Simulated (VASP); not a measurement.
Set up this calculation in VASP 6.6.1, as the native input.

- Task: single point
- Functional: PBE
- Dispersion: D3(BJ)
- Potentials or basis: VASP PAW PBE potentials, release 64 (Ag)
- Cutoff: 520 eV
- k mesh: 12 × 12 × 12, shifted
- Occupations: fermi-dirac, width 0.05 eV
- Spin: no spin polarisation
- Dipole correction: no
- Further INCAR settings: ALGO = Normal; EDIFF = 1e-07; NBANDS = 12

The structure of Ag lies in POSCAR:

```
Ag
1.0
    2.7514544691      0.0000000000      0.0000000000
    0.0000000000      2.7514544691      0.0000000000
    0.0000000000      0.0000000000      2.7514544691
Ag
1
Direct
    0.0000000000      0.0000000000      0.0000000000
```

This isn't the form of Ag at room conditions, which is fcc.

These files were run (other wordings do the same):

INCAR

```
SYSTEM = Ag
PREC = Accurate ; ENCUT = 520
EDIFF = 1E-7 ; ISMEAR = -1
SIGMA = 0.05 ; LREAL = .False.
LASPH = .True. ; NELM = 100
ALGO = Normal ; ISIF = 2
LWAVE = .False. ; LCHARG = .False.
GGA = PE ; IVDW = 12
NBANDS = 12
```

KPOINTS

```
Automatic mesh
0
Gamma
  12 12 12
  0.5 0.5 0.5
```

Potentials or basis: VASP PAW PBE potentials, release 64 (Ag).

The run is started by

```sh
$ cat potpaw_PBE.64/Ag/POTCAR > POTCAR
$ mpirun -np 1 vasp_std > vasp.out
```

It gave:

```json
{
 "Pressure": "-4.0 GPa",
 "Band gap on the k mesh": "zero (an odd number of electrons rules out a gap without spin polarisation)",
 "Dispersion energy per atom": "-0.487 eV"
}
```

Caveat: three body term missing; the cell stands under tension.

It took 7.6 s on 1 thread of Intel(R) Xeon(R) Platinum 8375C CPU @ 2.90GHz (Ice Lake) (shared host), peak memory 0.14 GiB.
